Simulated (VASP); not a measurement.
Write the native input for VASP 6.6.1 that does the following.

```
Task                               : single point
Functional                         : HF
Potentials or basis                : VASP PAW PBE potentials, release 64 (Cd, Se)
Cutoff                             : 520 eV
k mesh                             : 4 × 4 × 4
Occupations                        : fermi-dirac, width 0.05 eV
Spin                               : no spin polarisation
Dipole correction                  : no
Grid for exact exchange (PRECFOCK) : Normal
Further INCAR settings             : ALGO = Normal; EDIFF = 1e-06; NBANDS = 16
Share of exact exchange            : 1
```

CdSe:

```
Cd Se
1.0
     0.00000    3.15152    3.15152
     3.15152    0.00000    3.15152
     3.15152    3.15152    0.00000
Cd Se
1 1
Direct
  0.00000 0.00000 0.00000
  0.25000 0.25000 0.25000
```

One way to write it, as run:

POSCAR

```
CdSe
1.0
    0.0000000000      3.1515241585      3.1515241585
    3.1515241585      0.0000000000      3.1515241585
    3.1515241585      3.1515241585      0.0000000000
Cd Se
1 1
Direct
    0.0000000000      0.0000000000      0.0000000000
    0.2500000000      0.2500000000      0.2500000000
```

INCAR.step1

```
PREC = Accurate ; ENCUT = 520
EDIFF = 1E-5 ; ISMEAR = -1
SIGMA = 0.05 ; LREAL = False
LASPH = True ; NELM = 60
ALGO = Normal ; ISIF = 2
LWAVE = True ; LCHARG = False
GGA = PE ; NBANDS = 16
```

INCAR.step2

```
PREC = Accurate ; ENCUT = 520
EDIFF = 1E-6 ; ISMEAR = -1
SIGMA = 0.05 ; LREAL = False
LASPH = True ; NELM = 60
ALGO = Normal ; ISIF = 2
LWAVE = False ; LCHARG = False
GGA = PE ; LHFCALC = True
AEXX = 1.0 ; ALDAC = 0.0
AGGAC = 0.0 ; PRECFOCK = Normal
ISTART = 1 ; NBANDS = 16
```

KPOINTS

```
regular mesh
0
Gamma
  4 4 4
```

Potentials or basis: VASP PAW PBE potentials, release 64 (Cd, Se).

Command:

```sh
$ cat potpaw_PBE.64/Cd/POTCAR potpaw_PBE.64/Se/POTCAR > POTCAR
$ cp INCAR.step1 INCAR
$ mpirun -np 1 vasp_std > vasp.out
$ cp INCAR.step2 INCAR
$ mpirun -np 1 vasp_std > vasp.out
```

Results of the run:

The pressure is -0.5 GPa. The band gap on the k mesh is 7.40 eV.

Caveat: the k points lie up to 0.43 Å⁻¹ apart; the PAW data sets were made with another functional, which shifts forces and pressure a little.

It took 16 min on 1 thread of Oxide Virtual Turin-like Processor, with other jobs on the host, peak memory 0.18 GiB.
